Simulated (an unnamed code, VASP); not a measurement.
# V2W in VASP and in the unnamed code

```
CELL_PARAMETERS angstrom
1.48213 0.85571 5.86444
-1.48213 0.85571 5.86444
0.00000 -1.71142 5.86444
ATOMIC_POSITIONS crystal
V 0.77890 0.77890 0.77890
V 0.22110 0.22110 0.22110
W 0.00000 0.00000 0.00000
```

Alike in both runs: functional PBE; k mesh 18 × 18 × 18; occupations gaussian, width 0.1 eV; no spin polarisation.

The unnamed code relaxed the structure, and its values are those at the end. VASP's run is a single point on that final structure, the one shown.

```csv
,VASP,unnamed code
version,VASP 6.6.1,unnamed code
potentials or method,"VASP PAW PBE potentials, release 64 (V_sv, W_sv)","scalar-relativistic, plane waves, PAW"
plane-wave cutoff (eV),520,420
valence electrons in the cell,40,40
```

VASP gave:

```
gap on the k mesh at the Fermi level (eV) : none
pressure (GPa)                            : 0.4
rms of the force components (eV/Å)        : 0.011
```

Problem. What did the unnamed code give for the same quantities?

Solution. gap on the k mesh at the Fermi level (eV): none; pressure (GPa): 0.0; rms of the force components (eV/Å): 0.000.

A gap of «none» marks a metal or a gap that the smearing closes.

Spin-orbit coupling is off throughout.

Run times:

- unnamed code: 236 s of wall time on 1 thread of an Arm Neoverse V1, started by `dft run input.yaml --threads 1 --pin off --max-ram 2560MiB --backend cpu --events-out ev --progress --plain --runs-dir out`.

Each time is that of a single run on a shared host, so it is rough. The unnamed code's time covers its whole relaxation, of 6 steps. The unnamed code was a development build. These times show the scale of the cost.
